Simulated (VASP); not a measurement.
# GaGe3 in VASP: a series of runs

Runs on GaGe3. Level: PBE. Tasks: single point.

Program: VASP 6.6.1. These are calculated values, not measurements. Logs are shortened: lines on timing, memory, paths and dates and some standing lists are left out, and cuts for length are marked.

**1. The cell of the first run**

It takes space group Fm-3m (No. 225, cubic). Conventional cell: a = 6.774 Å, b = 6.774 Å, c = 6.774 Å, α = 90.00°, β = 90.00°, γ = 90.00°. Ge (site symmetry m-3m) has 8 Ge at 2.93 Å and 6 Ga at 3.39 Å within 3.9 Å. Within 3.9 Å of Ge (site symmetry -43m) lie 10 Ge at 2.93 to 3.39 Å and 4 Ga at 2.93 Å. Ga (site symmetry m-3m) has 14 Ge at 2.93 to 3.39 Å within 3.9 Å.

**2. Single point, PBE**

Input file INCAR:

```
SYSTEM = GaGe3
PREC = Accurate
ENCUT = 500
EDIFF = 1E-6
ISMEAR = -1
SIGMA = 0.02
LREAL = .False.
LASPH = .True.
NELM = 120
ALGO = Normal
ISIF = 2
LWAVE = .False.
LCHARG = .True.
GGA = PE
LELF = .True.
LVHAR = .True.
NBANDS = 36
GGA_COMPAT = .False.
```

Input file KPOINTS:

```
regular mesh
0
Gamma
  7 7 7
  0 0 0
```

Input file POSCAR:

```
GaGe3
1.0
    0.0000000000      3.3871670000      3.3871670000
    3.3871670000      0.0000000000      3.3871670000
    3.3871670000      3.3871670000      0.0000000000
Ge Ga
3 1
Direct
    0.5000000000      0.5000000000      0.5000000000
    0.7500000000      0.7500000000      0.7500000000
    0.2500000000      0.2500000000      0.2500000000
    0.0000000000      0.0000000000      0.0000000000
```

Potentials or basis: VASP PAW PBE potentials, release 64 (Ge_d, Ga_d).

On the command line:

```
> cat potpaw_PBE.64/Ge_d/POTCAR potpaw_PBE.64/Ga_d/POTCAR > POTCAR
> mpirun -np 1 vasp_std > vasp.out
```

OUTCAR:

```text
SYSTEM = GaGe3
   PREC = Accurate
   ENCUT = 500
   EDIFF = 1E-6
   ISMEAR = -1
   LREAL = .False.
   LASPH = .True.
   NELM = 120
   ISIF = 2
   GGA = PE

 ion  position               nearest neighbor table
   1  0.500  0.500  0.500-
   2  0.750  0.750  0.750-
   3  0.250  0.250  0.250-
   4  0.000  0.000  0.000-

  LATTYP: Found a face centered cubic cell.
 ALAT       =     6.7743340000

  Lattice vectors:

 A1 = (   0.0000000000,   3.3871670000,   3.3871670000)
 A2 = (   3.3871670000,   0.0000000000,   3.3871670000)
 A3 = (   3.3871670000,   3.3871670000,   0.0000000000)

Analysis of symmetry for initial positions (statically):
=====================================================================
 Subroutine PRICEL returns:
 Original cell was already a primitive cell.

 Routine SETGRP: Setting up the symmetry group for a
 face centered cubic supercell.

 Subroutine GETGRP returns: Found 48 space group operations
 (whereof 48 operations were pure point group operations)
 out of a pool of 48 trial point group operations.

The static configuration has the point symmetry O_h .

Analysis of symmetry for dynamics (positions and initial velocities):
=====================================================================
 Subroutine PRICEL returns:
 Original cell was already a primitive cell.

 Routine SETGRP: Setting up the symmetry group for a
 face centered cubic supercell.

 Subroutine GETGRP returns: Found 48 space group operations
 (whereof 48 operations were pure point group operations)
 out of a pool of 48 trial point group operations.

The dynamic configuration has the point symmetry O_h .

 Subroutine INISYM returns: Found 48 space group operations
 (whereof 48 operations are pure point group operations),
 and found     1 'primitive' translations

----------------------------------------------------------------------------------------

                                     Primitive cell

  volume of cell :      77.7213

  direct lattice vectors                    reciprocal lattice vectors
     0.000000000  3.387167000  3.387167000    -0.147615987  0.147615987  0.147615987
     3.387167000  0.000000000  3.387167000     0.147615987 -0.147615987  0.147615987
     3.387167000  3.387167000  0.000000000     0.147615987  0.147615987 -0.147615987

  length of vectors
     4.790177509  4.790177509  4.790177509     0.255678390  0.255678390  0.255678390

  position of ions in fractional coordinates (direct lattice)
     0.500000000  0.500000000  0.500000000
     0.750000000  0.750000000  0.750000000
     0.250000000  0.250000000  0.250000000
     0.000000000  0.000000000  0.000000000

  ion indices of the primitive-cell ions
   primitive index   ion index
                 1           1
                 2           2
                 3           3
                 4           4

----------------------------------------------------------------------------------------

 KPOINTS: regular mesh

Automatic generation of k-mesh.
 Grid dimensions read from file:
 generate k-points for:    7    7    7

 Generating k-lattice:

  Cartesian coordinates                     Fractional coordinates (reciprocal lattice)
    -0.021087998  0.021087998  0.021087998     0.142857143  0.000000000  0.000000000
     0.021087998 -0.021087998  0.021087998     0.000000000  0.142857143  0.000000000
     0.021087998  0.021087998 -0.021087998     0.000000000  0.000000000  0.142857143

  Length of vectors
     0.036525484  0.036525484  0.036525484

  Shift w.r.t. Gamma in fractional coordinates (k-lattice)
     0.000000000  0.000000000  0.000000000

 Subroutine IBZKPT returns following result:
 ===========================================

 Found     20 irreducible k-points:

 Following reciprocal coordinates:
            Coordinates               Weight
  0.000000  0.000000  0.000000      1.000000
  0.142857  0.000000  0.000000      8.000000
  0.285714  0.000000  0.000000      8.000000
  0.428571  0.000000  0.000000      8.000000
  0.142857  0.142857  0.000000      6.000000
  0.285714  0.142857  0.000000     24.000000
[... 12 lines left out ...]
 -0.428571  0.428571  0.142857     24.000000
 -0.285714  0.428571  0.142857     24.000000
   k-points           NKPTS =     20   k-points in BZ     NKDIM =     20   number of bands    NBANDS=     36
   number of dos      NEDOS =    301   number of ions     NIONS =      4
   total plane-waves  NPLWV =  46656
   dimension x,y,z NGX =    36 NGY =   36 NGZ =   36
   dimension x,y,z NGXF=    72 NGYF=   72 NGZF=   72
   ions per type =               3   1
   NGX,Y,Z   is equivalent  to a cutoff of  12.49, 12.49, 12.49 a.u.
   NGXF,Y,Z  is equivalent  to a cutoff of  24.99, 24.99, 24.99 a.u.
 SYSTEM =  GaGe3
   PREC   = accura    normal or accurate (medium, high low for compatibility)
   ISTART =      0    job   : 0-new  1-cont  2-samecut
   ICHARG =      2    charge: 1-file 2-atom 10-const
   ISPIN  =      1    spin polarized calculation?
   LNONCOLLINEAR =      F non collinear calculations
   LSORBIT =      F    spin-orbit coupling
   LASPH  =      T    aspherical Exc in radial PAW
   ENCUT  =  500.0 eV  36.75 Ry    6.06 a.u.   8.73  8.73  8.73*2*pi/ulx,y,z
   NELM   =    120;   NELMIN=  2; NELMDL= -5     # of ELM steps
   EDIFF  = 0.1E-05   stopping-criterion for ELM
   LREAL  =      F    real-space projection
   EDIFFG = 0.1E-04   stopping-criterion for IOM
   NSW    =      0    number of steps for IOM
   IBRION =     -1    ionic relax: 0-MD 1-quasi-New 2-CG
   NFREE  =      0    steps in history (QN), initial steepest desc. (CG)
   ISIF   =      2    stress and relaxation
   ISYM   =      2    0-nonsym 1-usesym 2-fastsym
   POTIM  = 0.5000    time-step for ionic-motion
   TEBEG  =    0.0;   TEEND  =   0.0 temperature during run
   PSTRESS=    0.0 pullay stress
   NELECT =      55.0000    total number of electrons
   NUPDOWN=      -1.0000    fix difference up-down
   EMIN   =  10.00;   EMAX   =-10.00  energy-range for DOS
   EFERMI =   0.00;   METHOD = LEGACY
   ISMEAR =    -1;   SIGMA  =   0.02  broadening in eV -4-tet -1-fermi 0-gaus
   EFERMI_NEDOS =   21; number of points for ismear=-14 and -15
   IALGO  =     38    algorithm
   IMIX   =      4    mixing-type and parameters
     AMIX     =   0.40;   BMIX     =  1.00
     AMIX_MAG =   1.60;   BMIX_MAG =  1.00
  volume/ion in A,a.u.               =      19.43       131.12
  Fermi-wavevector in a.u.,A,eV,Ry     =   1.458867  2.756859 28.957195  2.128294
  Thomas-Fermi vector in A             =   2.575501
   LORBIT       =      0    0 simple, 1 ext, 2 COOP (PROOUT), +10 PAW based schemes
   GGA     = PE    functional components
   LHFCALC =     F    Hartree Fock is set to
   AEXX    =    0.0000 exact exchange contribution
   IVDW    =     0    specifies the selected vdW correction
   LEPSILON=     F    determine dielectric tensor
   LRPA    =     F    only Hartree local field effects (RPA)
 non-spin polarized calculation
  energy-cutoff  :      500.00
  volume of cell :       77.72
 maximum number of plane-waves:      1992
   NGX = 17   NGY = 17   NGZ = 17

 number of electron      55.0000038 magnetization

 Free energy of the ion-electron system (eV)
  ---------------------------------------------------
  ext. energy  EPLUGINS =         0.00000000
  ---------------------------------------------------
  free energy    TOTEN  =       -15.52154136 eV

  energy without entropy =      -15.52039100  energy(sigma->0) =      -15.52096618

 E-fermi :   6.1523     XC(G=0): -11.0859

 val. band max:        6.0246776152   @ k =  -0.4286   0.1429   0.0000
 cond. band min:       6.2003322417   @ k =   0.4286   0.2857   0.0000
 fundamental gap:      0.1756546264
 Fermi energy:         6.1523274252

 k-point     1 :       0.0000    0.0000    0.0000
  band No.  band energies     occupation
      1     -18.5678      2.00000
      2     -18.5678      2.00000
      3     -18.5632      2.00000
      4     -18.5632      2.00000
      5     -18.5632      2.00000
      6     -18.5407      2.00000
[... 28 lines left out ...]
     35      10.8982      0.00000
     36      15.8683      0.00000

 k-point     2 :       0.1429    0.0000    0.0000
  band No.  band energies     occupation
      1     -18.5666      2.00000
      2     -18.5666      2.00000
      3     -18.5664      2.00000
      4     -18.5642      2.00000
      5     -18.5642      2.00000
      6     -18.5382      2.00000
[... 28 lines left out ...]
     35      11.7676      0.00000
     36      14.3435      0.00000

 k-point     3 :       0.2857    0.0000    0.0000
  band No.  band energies     occupation
      1     -18.5722      2.00000
      2     -18.5722      2.00000
      3     -18.5674      2.00000
      4     -18.5550      2.00000
      5     -18.5550      2.00000
      6     -18.5338      2.00000
[... 28 lines left out ...]
     35      13.5907      0.00000
     36      13.5907      0.00000

 k-point     4 :       0.4286    0.0000    0.0000
  band No.  band energies     occupation
      1     -18.5761      2.00000
      2     -18.5761      2.00000
      3     -18.5631      2.00000
      4     -18.5437      2.00000
      5     -18.5437      2.00000
      6     -18.5310      2.00000
[... 28 lines left out ...]
     35      12.0434      0.00000
     36      13.5799      0.00000

 k-point     5 :       0.1429    0.1429    0.0000
  band No.  band energies     occupation
      1     -18.5697      2.00000
      2     -18.5697      2.00000
      3     -18.5646      2.00000
      4     -18.5626      2.00000
      5     -18.5602      2.00000
      6     -18.5413      2.00000
[... 499 lines left out ...]
 k-point    18 :      -0.4286    0.2857    0.1429
  band No.  band energies     occupation
      1     -18.5771      2.00000
      2     -18.5737      2.00000
      3     -18.5649      2.00000
      4     -18.5476      2.00000
      5     -18.5441      2.00000
      6     -18.5341      2.00000
[... 28 lines left out ...]
     35      13.2177      0.00000
     36      13.6835      0.00000

 k-point    19 :      -0.4286    0.4286    0.1429
  band No.  band energies     occupation
      1     -18.5786      2.00000
      2     -18.5767      2.00000
      3     -18.5594      2.00000
      4     -18.5532      2.00000
      5     -18.5430      2.00000
      6     -18.5349      2.00000
[... 28 lines left out ...]
     35      12.8514      0.00000
     36      13.0706      0.00000

 k-point    20 :      -0.2857    0.4286    0.1429
  band No.  band energies     occupation
      1     -18.5779      2.00000
      2     -18.5709      2.00000
      3     -18.5674      2.00000
      4     -18.5493      2.00000
      5     -18.5413      2.00000
      6     -18.5353      2.00000
[... 28 lines left out ...]
     35      12.7857      0.00000
     36      13.0874      0.00000

------------------------ aborting loop because EDIFF is reached ----------------------------------------

  FORCE on cell =-STRESS in cart. coord.  units (eV):
  Direction    XX          YY          ZZ          XY          YZ          ZX
  --------------------------------------------------------------------------------------
  -------------------------------------------------------------------------------------
  Total       -0.2702254     -0.2702254     -0.2702254      0.0000000      0.0000000     -0.0000000
  in kB       -5.5705342     -5.5705342     -5.5705342      0.0000000      0.0000000     -0.0000000
  external PRESSURE =      -5.5705342 kB  Pullay stress =       0.0000000 kB

 VOLUME and BASIS-vectors are now :
 -----------------------------------------------------------------------------
  energy-cutoff  :      500.00
  volume of cell :       77.72
      direct lattice vectors                 reciprocal lattice vectors
     0.000000000  3.387167000  3.387167000    -0.147615987  0.147615987  0.147615987
     3.387167000  0.000000000  3.387167000     0.147615987 -0.147615987  0.147615987
     3.387167000  3.387167000  0.000000000     0.147615987  0.147615987 -0.147615987

 POSITION                                       TOTAL-FORCE (eV/Angst)
 -----------------------------------------------------------------------------------
      3.38717      3.38717      3.38717         0.000000     -0.000000      0.000000
      5.08075      5.08075      5.08075         0.000000      0.000000      0.000000
      1.69358      1.69358      1.69358        -0.000000     -0.000000     -0.000000
      0.00000      0.00000      0.00000         0.000000     -0.000000      0.000000
 -----------------------------------------------------------------------------------
    total drift:                                0.000000      0.000000      0.000000

  FREE ENERGIE OF THE ION-ELECTRON SYSTEM (eV)
  ---------------------------------------------------
  free  energy   TOTEN  =       -15.5215413573 eV

  energy  without entropy=      -15.5203909996  energy(sigma->0) =      -15.52096618
```

Run time: 49 s. Hardware: 1 thread of Intel Xeon 8481C, shared host; peak memory 0.23 GiB.

Results:

| Item | Value |
| --- | --- |
| Free energy | -15.5215 eV |
| Pressure | -0.6 GPa |
| Band gap on the k mesh | zero (an odd number of electrons rules out a gap without spin polarisation) |

Levels at points of the mesh, in eV from the Fermi level:
| k point | band 26 | band 27 | band 28 | band 29 | band 30 | band 31 |
| --- | --- | --- | --- | --- | --- | --- |
| (0.00, 0.00, 0.00) | -1.56 | -1.28 | -1.28 | -1.28 | -1.19 | 0.27 |

Caveat: an odd number of electrons without spin polarisation forces a metal; a magnetic or distorted state may lie lower.

**3. Single point, PBE**

Input file INCAR:

```
PREC = Accurate ; ENCUT = 500
EDIFF = 1E-6 ; ISMEAR = -1
SIGMA = 0.02 ; LREAL = False
LASPH = True ; NELM = 120
ALGO = Normal ; ISIF = 2
LWAVE = False ; LCHARG = False
GGA = PE ; NBANDS = 36
GGA_COMPAT = False
```

Input file KPOINTS:

```
Automatic mesh
0
Gamma
  7 7 7
```

Changes to POSCAR since step 2:

```diff
@@ -10,3 +10,3 @@
     0.7500000000      0.7500000000      0.7500000000
-    0.2500000000      0.2500000000      0.2500000000
+    0.2514761599      0.2514761599      0.2485238401
     0.0000000000      0.0000000000      0.0000000000
```

Potentials or basis: VASP PAW PBE potentials, release 64 (Ge_d, Ga_d).

On the command line:

```
> cat potpaw_PBE.64/Ge_d/POTCAR potpaw_PBE.64/Ga_d/POTCAR > POTCAR
> mpirun -np 1 vasp_std > vasp.out
```

It took 1.9 min on 1 thread of Intel Xeon 8481C, shared host; peak memory 0.3 GiB.

Results (log left out):

```
Free energy            : -15.5214 eV
Pressure               : -0.6 GPa
Largest force          : 0.019 eV/Å
Band gap on the k mesh : zero (an odd number of electrons rules out a gap without spin polarisation)
```

Forces on the atoms (eV/Å):
```
Ge   0.000  0.000  0.006
Ge   0.000  0.000  0.006
Ge   0.000  0.000 -0.019
Ga   0.000  0.000  0.008
```

Levels at points of the mesh, in eV from the Fermi level:
```csv
k point,band 23,band 24,band 25,band 26,band 27,band 28,band 29,band 30,band 31,band 32
"(0.00, 0.00, 0.00)",-4.64,-1.56,-1.56,-1.56,-1.29,-1.28,-1.26,-1.19,0.26,0.27
```

Caveat: an odd number of electrons without spin polarisation forces a metal; a magnetic or distorted state may lie lower.

The gap in the log of VASP goes by the Fermi energy; the results here count the filled bands.